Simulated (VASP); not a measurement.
A run of VASP 6.6.1 is set up as follows.

Contents of INCAR:

```
  ALGO = Normal
  EDIFF = 1E-6
  ENCUT = 520
  GGA = PE
  ISIF = 2
  ISMEAR = 0
  IVDW = 12
  LASPH = True
  LCHARG = True
  LELF = True
  LREAL = False
  LVHAR = True
  LWAVE = False
  NBANDS = 26
  NELM = 80
  PREC = Accurate
  SIGMA = 0.1
```

File KPOINTS:

```
k-points
0
Gamma
  4 4 2
```

The input POSCAR:

```
NaI4
1.0
    4.4045436000      0.0000000000      0.0000000000
    0.0000000000      4.4045436000      0.0000000000
    0.0000000000      0.0000000000      7.5063179100
Na I
1 4
Direct
    0.5000000000      0.5000000000      0.0000000000
    0.0000000000      0.5000000000      0.7657761100
    0.5000000000      0.0000000000      0.7657761100
    0.0000000000      0.5000000000      0.2342238900
    0.5000000000      0.0000000000      0.2342238900
```

Potentials or basis: VASP PAW PBE potentials, release 64 (Na_pv, I).

The run is started by

```bash
$ cat potpaw_PBE.64/Na_pv/POTCAR potpaw_PBE.64/I/POTCAR > POTCAR
$ mpirun -np 1 vasp_std > vasp.out
```

(1) What does it give for the band gap on the k mesh?

(2) Estimate the largest force.

(3) Estimate the pressure.

Answers

(1) zero (an odd number of electrons rules out a gap without spin polarisation).

(2) 1.532 eV/Å.

(3) 15.0 GPa.

Caveat: the k points lie up to 0.42 Å⁻¹ apart, too coarse for converged energies and pressures of a metal; spin-orbit coupling is left out, which moves the levels of the heavy elements; an odd number of electrons without spin polarisation forces a metal; a magnetic or distorted state may lie lower.

The PBE+D3(BJ) single point behind this (5 atoms in its input) needed 83 s of wall time on one MPI rank of Intel Xeon 8259CL. The host was shared, so the time is rough.
